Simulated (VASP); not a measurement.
**Hf7SiO15 (a cell with a defect): single point with PBE**

The system is Hf7SiO15 (a cell with a defect).

```
CELL_PARAMETERS angstrom
-0.89291 5.21249 5.27760
4.26871 0.00000 5.27256
5.16162 5.21249 -0.00503
ATOMIC_POSITIONS crystal
Hf 0.45592 0.27562 0.98378
Hf 0.95659 0.74234 0.49855
Hf 0.02172 0.76953 0.93925
Hf 0.51518 0.29044 0.43743
Hf 0.08384 0.18927 0.48922
Hf 0.55440 0.73209 0.00899
Hf 0.99209 0.21414 0.04959
Si 0.46247 0.70755 0.56675
O 0.15974 0.81845 0.59768
O 0.61449 0.34829 0.12007
O 0.12576 0.40164 0.13870
O 0.71612 0.64775 0.56582
O 0.36815 0.68345 0.85845
O 0.86025 0.14141 0.40378
O 0.40850 0.02529 0.45200
O 0.88596 0.58451 0.87606
O 0.30713 0.04361 0.02283
O 0.01623 0.14186 0.79417
O 0.52004 0.64196 0.31900
O 0.19825 0.45509 0.44927
O 0.69803 0.97342 0.93026
O 0.46759 0.40590 0.67691
O 0.96227 0.87550 0.18701
```

```
Program                : VASP 6.6.1
Task                   : single point
Functional             : PBE
Potentials or basis    : VASP PAW PBE potentials, release 64 (Hf_pv, Si, O)
Cutoff                 : 520 eV
k mesh                 : 1 × 1 × 1
Occupations            : fermi-dirac, width 0.01 eV
Spin                   : no spin polarisation
Dipole correction      : no
Charge                 : 2
Further INCAR settings : ALGO = Normal; EDIFF = 1e-06; NBANDS = 99; NELECT = 162.0
```

```yaml
Largest_force: 0.212 eV/Å
```

Forces on the atoms (eV/Å):
```
Hf  -0.077 -0.063 -0.027
Hf  -0.115 -0.025 -0.006
Hf   0.046 -0.024  0.045
Hf   0.058 -0.151  0.112
Hf  -0.028  0.152  0.000
Hf   0.076  0.095  0.039
Hf  -0.101  0.014 -0.056
Si  -0.009 -0.028 -0.023
O    0.122 -0.093 -0.030
O    0.085 -0.014 -0.025
O   -0.060 -0.008  0.028
O   -0.022  0.111  0.179
O    0.059  0.045 -0.077
O   -0.033 -0.002  0.009
O    0.140 -0.089  0.061
O    0.069  0.036 -0.029
O    0.007  0.005  0.016
O   -0.034  0.018 -0.014
O   -0.157 -0.073 -0.058
O    0.015  0.020 -0.024
O    0.028  0.004 -0.062
O   -0.061  0.056 -0.107
O   -0.008  0.014  0.050
```

Levels at points of the mesh, in eV from the Fermi level:
| k point | band 77 | band 78 | band 79 | band 80 | band 81 | band 82 | band 83 | band 84 | band 85 | band 86 |
| --- | --- | --- | --- | --- | --- | --- | --- | --- | --- | --- |
| (0.00, 0.00, 0.00) | -1.05 | -0.99 | -0.73 | -0.58 | -0.29 | 3.30 | 4.12 | 4.24 | 4.39 | 4.52 |

Wall time 56 s on 1 thread of Intel Xeon 8481C, on a shared host, peak memory 0.39 GiB.

Caveat: the k points lie up to 1.11 Å⁻¹ apart, too coarse for converged energies, forces and pressures; the cell carries a net charge on a neutralising background, which shifts energy and pressure; the cell is charged against a uniform background, so pressure and absolute levels hang on convention; spin-orbit coupling is left out, which moves the levels of the heavy elements.
